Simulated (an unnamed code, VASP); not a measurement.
**One calculation of InGaN2, two programs**

POSCAR

```
InGaN2
1.0
    3.3593733127      0.0000000000      0.0000000000
   -1.6796866563      2.9093026296      0.0000000000
    0.0000000000      0.0000000000      5.5048904137
In Ga N
1 1 2
Direct
    0.0000000000      0.0000000000      0.9976350867
    0.6666666667      0.3333333333      0.4954855885
    0.6666666667      0.3333333333      0.1098570050
    0.0000000000      0.0000000000      0.6022899880
```

File INCAR.step1:

```
SYSTEM = InGaN2
PREC     = Accurate       ! precision mode
ENCUT    = 660            ! plane-wave cutoff, eV
ISMEAR   = 0              ! smearing method
SIGMA    = 0.05           ! smearing width, eV
LREAL    = .False.        ! projectors in reciprocal space
LASPH    = .True.         ! aspherical terms in the spheres
NELM     = 120            ! most SCF steps
NBANDS   = 26             ! bands
GGA      = PE             ! functional
ALGO     = Normal         ! electronic algorithm
EDIFF    = 1E-5           ! SCF threshold, eV
LWAVE    = .True.         ! write WAVECAR
LCHARG   = .False.        ! write CHGCAR
GGA_COMPAT= .False.
```

The input INCAR.step2:

```
SYSTEM = InGaN2
PREC     = Accurate       ! precision mode
ENCUT    = 660            ! plane-wave cutoff, eV
EDIFF    = 1E-6           ! SCF threshold, eV
ISMEAR   = 0              ! smearing method
SIGMA    = 0.05           ! smearing width, eV
LREAL    = .False.        ! projectors in reciprocal space
LASPH    = .True.         ! aspherical terms in the spheres
NELM     = 120            ! most SCF steps
ALGO     = Normal         ! electronic algorithm
ISIF     = 2              ! what is computed and relaxed
LWAVE    = .False.        ! write WAVECAR
LCHARG   = .True.         ! write CHGCAR
METAGGA  = R2SCAN         ! meta-GGA
LMIXTAU  = .True.       
LELF     = .True.         ! ELF
LVHAR    = .True.       
NBANDS   = 26             ! bands
ISTART   = 1            
GGA_COMPAT= .False.
```

File KPOINTS:

```
Automatic mesh
0
Gamma
  12 12 6
  0 0 0
```

Input for the unnamed code:

```yaml
crystal:
  lattice:
    - [3.3593733127, 0.0, 0.0]
    - [-1.6796866563, 2.9093026296, 0.0]
    - [0.0, 0.0, 5.5048904137]
  atoms:
    - { symbol: In, position: [0.0, 0.0, 0.9976350867] }
    - { symbol: Ga, position: [0.6666666667, 0.3333333333, 0.4954855885] }
    - { symbol: "N", position: [0.6666666667, 0.3333333333, 0.109857005] }
    - { symbol: "N", position: [0.0, 0.0, 0.602289988] }
basis:
  ecutwfc: 500
kpoints:
  mp_grid: { grid: [12, 12, 6] }
hamiltonian:
  xc: r2scan
scf:
  occupations: { method: gaussian, width: 0.05 }
output:
  forces: true
  stress: true
  eigenvalues: true
```

Alike in both runs: task single point; functional r2SCAN; k mesh 12 × 12 × 6; occupations gaussian, width 0.05 eV; no spin polarisation.

|  | VASP | unnamed code |
| --- | --- | --- |
| version | VASP 6.6.1 | unnamed code |
| potentials or method | VASP PAW PBE potentials, release 64 (In_d, Ga_d, N) | scalar-relativistic, plane waves, PAW |
| plane-wave cutoff (eV) | 660 | 500 |
| valence electrons in the cell | 36 | 36 |

VASP gave:

| Property | Result |
| --- | --- |
| gap on the k mesh at the Fermi level (eV) | 0.69 |
| least direct gap on the mesh (eV) | 0.69 |
| pressure (GPa) | 3.5 |
| traceless stress, the component that is largest in VASP (GPa) | -7.01 |
| rms of the force components (eV/Å) | 0.867 |

**Question.** Estimate the unnamed code's values.

**Answer.** gap on the k mesh at the Fermi level (eV): 0.68; least direct gap on the mesh (eV): 0.68; pressure (GPa): 2.8; traceless stress, the component that is largest in VASP (GPa): -6.81; rms of the force components (eV/Å): 0.868.

VASP's potentials were made for PBE, not for r2SCAN. Atom by atom the forces differ by 0.010 eV/Å (rms over components).

Cost of the runs:

- unnamed code: 14 s of wall time on 2 threads of an Arm Neoverse V2, started by `dft run input.yaml --threads 2 --pin off --max-ram 5120MiB --backend cpu --events-out ev --progress --plain --runs-dir out`.

Each run was timed once on a host shared with other jobs, which can slow it. A time includes anything else that the run computed. The unnamed code was a development build. These times show the scale of the cost.
